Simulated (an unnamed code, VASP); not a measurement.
## SnO2: VASP beside the unnamed code

INCAR

```
SYSTEM = SnO2
PREC = Accurate
ENCUT = 520
EDIFF = 1E-7
ISMEAR = 0
SIGMA = 0.05
LREAL = .FALSE.
LASPH = .TRUE.
NELM = 60
ALGO = Normal
ISIF = 2
LWAVE = .FALSE.
LCHARG = .FALSE.
GGA = PE
IVDW = 12
NBANDS = 35
```

Contents of KPOINTS:

```
Automatic mesh
0
G
  12 12 4
  0 0 0
```

POSCAR

```
SnO2
1.0
    3.1597616851      0.0000000000      0.0000000000
   -1.5798808426      2.7364338892      0.0000000000
    0.0000000000      0.0000000000     10.6847036250
Sn O
2 4
Direct
    0.0000000000      0.0000000000      0.5000000000
    0.0000000000      0.0000000000      0.0000000000
    0.6666666667      0.3333333333      0.4018666787
    0.6666666667      0.3333333333      0.0981333213
    0.3333333333      0.6666666667      0.5981333213
    0.3333333333      0.6666666667      0.9018666787
```

Input for the unnamed code:

```yaml
crystal:
  lattice:
    - [3.1597616851, 0.0, 0.0]
    - [-1.5798808426, 2.7364338892, 0.0]
    - [0.0, 0.0, 10.684703625]
  atoms:
    - { symbol: Sn, position: [0.0, 0.0, 0.5] }
    - { symbol: Sn, position: [0.0, 0.0, 0.0] }
    - { symbol: O, position: [0.6666666667, 0.3333333333, 0.4018666787] }
    - { symbol: O, position: [0.6666666667, 0.3333333333, 0.0981333213] }
    - { symbol: O, position: [0.3333333333, 0.6666666667, 0.5981333213] }
    - { symbol: O, position: [0.3333333333, 0.6666666667, 0.9018666787] }
basis:
  ecutwfc: 420
kpoints:
  mp_grid: { grid: [12, 12, 4] }
hamiltonian:
  xc: pbe
  dispersion: d3bj
scf:
  occupations: { method: gaussian, width: 0.05 }
output:
  forces: true
  stress: true
  eigenvalues: true
```

Alike in both runs: task single point; functional PBE; dispersion D3(BJ); k mesh 12 × 12 × 4; occupations gaussian, width 0.05 eV; no spin polarisation.

|  | VASP | unnamed code |
| --- | --- | --- |
| version | VASP 6.6.1 | unnamed code |
| potentials or method | VASP PAW PBE potentials, release 64 (Sn_d, O) | scalar-relativistic, plane waves, PAW |
| plane-wave cutoff (eV) | 520 | 420 |
| valence electrons in the cell | 52 | 52 |

|  | VASP | unnamed code | unnamed code less VASP |
| --- | --- | --- | --- |
| gap on the k mesh at the Fermi level (eV) | 2.41 | 2.44 | +0.026 |
| least direct gap on the mesh (eV) | 2.79 | 2.81 | +0.018 |
| pressure (GPa) | 3.2 | 2.7 | -0.57 |
| traceless stress, the component that is largest in VASP (GPa) | -4.43 | -4.12 | +0.314 |
| rms of the force components (eV/Å) | 0.028 | 0.055 | +0.0271 |

Atom by atom the forces differ by 0.027 eV/Å (rms over components).

Time and hardware:

|  | VASP | unnamed code |
| --- | --- | --- |
| wall time | not given | 8.3 s |
| run on | 1 core | 1 thread |
| processor | Intel Xeon Platinum 8488C (Sapphire Rapids) | Arm Neoverse V1 |
| launch command | `mpirun -np 1 vasp_std > vasp.out` | `dft run input.yaml --threads 1 --pin off --max-ram 2560MiB --backend cpu --events-out ev --progress --plain --runs-dir out` |

Each run was timed once on a shared host, so it is rough. A time includes anything else that the run computed. The unnamed code was a development build.
